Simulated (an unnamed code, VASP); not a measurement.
**Li6Be2Nb in VASP and in the unnamed code**

The input INCAR:

```
PREC     = Accurate       # precision mode
ENCUT    = 600            # plane-wave cutoff, eV
EDIFF    = 1E-7           # SCF threshold, eV
ISMEAR   = 0              # smearing method
SIGMA    = 0.1            # smearing width, eV
LREAL    = F              # projectors in reciprocal space
LASPH    = T              # aspherical terms in the spheres
NELM     = 80             # most SCF steps
ALGO     = Normal         # electronic algorithm
ISIF     = 3              # what is computed and relaxed
LWAVE    = F              # write WAVECAR
LCHARG   = F              # write CHGCAR
GGA      = PE             # functional
IBRION   = 2              # ionic algorithm
NSW      = 90             # ionic steps
EDIFFG   = -0.04          # ionic threshold
```

File KPOINTS:

```
regular mesh
0
Gamma
  4 4 4
```

File POSCAR:

```
Li6Be2Nb
1.0
    0.0000000000      3.5988425500      3.5988425500
    3.5988425500      0.0000000000      3.5988425500
    3.5988425500      3.5988425500      0.0000000000
Li Be Nb
6 2 1
Direct
    0.2150038000      0.7849962000      0.2150038000
    0.2150038000      0.7849962000      0.7849962000
    0.7849962000      0.2150038000      0.2150038000
    0.7849962000      0.7849962000      0.2150038000
    0.2150038000      0.2150038000      0.7849962000
    0.7849962000      0.2150038000      0.7849962000
    0.2500000000      0.2500000000      0.2500000000
    0.7500000000      0.7500000000      0.7500000000
    0.0000000000      0.0000000000      0.0000000000
```

Input for the unnamed code:

```yaml
crystal:
  lattice:
    - [0.0, 3.59884255, 3.59884255]
    - [3.59884255, 0.0, 3.59884255]
    - [3.59884255, 3.59884255, 0.0]
  atoms:
    - { symbol: Li, position: [0.2150038, 0.7849962, 0.2150038] }
    - { symbol: Li, position: [0.2150038, 0.7849962, 0.7849962] }
    - { symbol: Li, position: [0.7849962, 0.2150038, 0.2150038] }
    - { symbol: Li, position: [0.7849962, 0.7849962, 0.2150038] }
    - { symbol: Li, position: [0.2150038, 0.2150038, 0.7849962] }
    - { symbol: Li, position: [0.7849962, 0.2150038, 0.7849962] }
    - { symbol: Be, position: [0.25, 0.25, 0.25] }
    - { symbol: Be, position: [0.75, 0.75, 0.75] }
    - { symbol: Nb, position: [0.0, 0.0, 0.0] }
basis:
  ecutwfc: 420
kpoints:
  mp_grid: { grid: [4, 4, 4] }
hamiltonian:
  xc: pbe
scf:
  occupations: { method: gaussian, width: 0.1 }
  lower_state_search: "off"
output:
  forces: true
  stress: true
  eigenvalues: true
relax:
  adjacent_minimum: "off"
  f_tol: 0.04
  max_steps: 70
  cell: { stress_tol: 0.4 }
```

Change from the starting cell: species swapped into the Cs2PdF6 type (Fm-3m, No. 225).

Alike in both runs: task relaxation of cell and atoms; functional PBE; k mesh 4 × 4 × 4; occupations gaussian, width 0.1 eV; no spin polarisation.

|  | VASP | unnamed code |
| --- | --- | --- |
| version | VASP 6.6.1 | unnamed code |
| potentials or method | VASP PAW PBE potentials, release 64 (Li_sv, Be, Nb_sv), cutoff 600 eV | scalar-relativistic, plane waves, PAW |
| valence electrons in the cell | 35 | 35 |

The unnamed code gave:

```
gap on the k mesh at the Fermi level, each at its own relaxed structure (eV) : none
relaxed volume (Å³/atom)                                                     : 16.37
relaxed cell length with the largest relative difference (Å)                 : 5.928
```

Problem. What did VASP give for the same quantities?

Solution. gap on the k mesh at the Fermi level, each at its own relaxed structure (eV): none; relaxed volume (Å³/atom): 15.66; relaxed cell length with the largest relative difference (Å): 5.842.

A gap of «none» marks a metal or a gap that the smearing closes.

The k mesh is coarse, so the values compare programs but aren't converged. Noted on VASP's run: the cutoff is short for stress, so the pressure is rough; the volume moved by over 15 %.

How long it took:

- unnamed code: 23 s of wall time on 1 thread of an Arm Neoverse V1, started by `dft run input.yaml --threads 1 --pin off --max-ram 2048MiB --backend cpu --events-out ev --progress --plain --runs-dir out`.

Each run was timed once on a shared host, so it is rough. The unnamed code's time covers its whole relaxation, of 10 steps. The unnamed code was a development build. These times show the scale of the cost.
